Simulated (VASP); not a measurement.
A run of VASP 6.6.1:

INCAR

```
PREC     = Accurate       # precision mode
ENCUT    = 520            # plane-wave cutoff, eV
EDIFF    = 1E-6           # SCF threshold, eV
ISMEAR   = -1             # smearing method
SIGMA    = 0.01           # smearing width, eV
LREAL    = F              # projectors in reciprocal space
LASPH    = T              # aspherical terms in the spheres
NELM     = 120            # most SCF steps
ALGO     = Normal         # electronic algorithm
ISIF     = 2              # what is computed and relaxed
LWAVE    = F              # write WAVECAR
LCHARG   = F              # write CHGCAR
NBANDS   = 84             # bands
NELECT   = 128.0        
GGA_COMPAT= F
```

KPOINTS

```
Automatic mesh
0
Gamma
  1 1 1
  0.25 0.25 0.25
```

File POSCAR:

```
TiSi11N15
1.0
    7.6633883300      0.0000000000      0.0000000000
   -3.8316941700      6.6366889800      0.0000000000
    0.0000000000      0.0000000000      5.8522780000
Si N Ti
11 15 1
Direct
    0.2425185200      0.8241491300      0.3525801300
    0.3940082700      0.2365004600      0.1245193100
    0.8213565500      0.5832726700      0.1277258800
    0.1462470600      0.4007416600      0.3709445600
    0.5883494500      0.7535424500      0.3656123200
    0.7560172200      0.1606289900      0.1265736900
    0.2419579600      0.8239654300      0.8973095500
    0.8647439600      0.6475975300      0.6266629800
    0.1463080300      0.4004031200      0.8763401700
    0.5895189600      0.7545070000      0.8831048700
    0.7589083000      0.1390713100      0.6255694100
    0.3298210300      0.6642755000      0.3788056600
    0.6561117000      0.3264071400      0.1339289100
    0.9818800800      0.6984578800      0.3736224700
    0.3218042600      0.9800431900      0.1250877300
    0.6480610100      0.6665801000      0.1245403700
    0.2889253400      0.2852877200      0.3571914400
    0.0082774000      0.3571573700      0.1239563700
    0.7170488600      0.0100987400      0.3696652600
    0.3303633500      0.6649050900      0.8649533200
    0.9801184700      0.6934146500      0.8808088600
    0.5729091200      1.2005970500      0.6341290900
    0.6435004500      0.6548470300      0.6247169200
    0.2894311000      0.2853447500      0.8912395300
    0.0061556000      0.3413402800      0.6235608600
    0.7194837400      0.0110986300      0.8820427800
    0.4394243400      0.3315425900      0.6241253800
```

Potentials or basis: VASP PAW LDA potentials, release 64 (Si, N, Ti_sv).

Run with:

```console
$ cat potpaw_LDA.64/Si/POTCAR potpaw_LDA.64/N/POTCAR potpaw_LDA.64/Ti_sv/POTCAR > POTCAR
$ mpirun -np 1 vasp_std > vasp.out
```

Hardware: 1 thread of Intel Xeon 8259CL (shared host).

Problem. How long does it take, and how much memory?

Solution. It took 9.3 min on 1 thread of Intel Xeon 8259CL, with other jobs on the host, peak memory 0.38 GiB. Counts: scf iterations 17, k points 6.
